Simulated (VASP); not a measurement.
Wanted: the native input for a VASP 6.6.1 run.

```
Task                   : single point
Functional             : PBE
Potentials or basis    : VASP PAW PBE potentials, release 64 (S)
Cutoff                 : 520 eV
k mesh                 : 32 × 32 × 32
Occupations            : fermi-dirac, width 0.0612256 eV
Spin                   : no spin polarisation
Dipole correction      : no
Further INCAR settings : ALGO = Normal; EDIFF = 1e-07; NBANDS = 13
```

The structure of S lies in POSCAR:

```
S
1.0
    0.0000000000      2.9343470269      2.9343470269
    2.9343470269      0.0000000000      2.9343470269
    2.9343470269      2.9343470269      0.0000000000
S
2
Direct
    0.0000000000      0.0000000000      0.0000000000
    0.2500000000      0.2500000000      0.2500000000
```

This isn't the form of S at room conditions, which is orthorhombic, of S8 rings.

The input as run:

INCAR

```
SYSTEM = S
PREC = Accurate ; ENCUT = 520
EDIFF = 1E-7 ; ISMEAR = -1
SIGMA = 0.06122561905347299 ; LREAL = .False.
LASPH = .True. ; NELM = 60
ALGO = Normal ; ISIF = 2
LWAVE = .False. ; LCHARG = .False.
GGA = PE ; NBANDS = 13
```

KPOINTS

```
Automatic mesh
0
Gamma
  32 32 32
  0 0 0
```

Potentials or basis: VASP PAW PBE potentials, release 64 (S).

Launch:

```console
$ cat potpaw_PBE.64/S/POTCAR > POTCAR
$ mpirun -np 1 vasp_std > vasp.out
```

It gave:

The pressure is -1.7 GPa and the band gap on the k mesh is zero (bands 6 and 7 overlap by 1.10 eV).

Wall time 5.6 min on 1 thread of Intel(R) Xeon(R) 6975P-C (Granite Rapids), with other jobs on the host, peak memory 0.51 GiB.
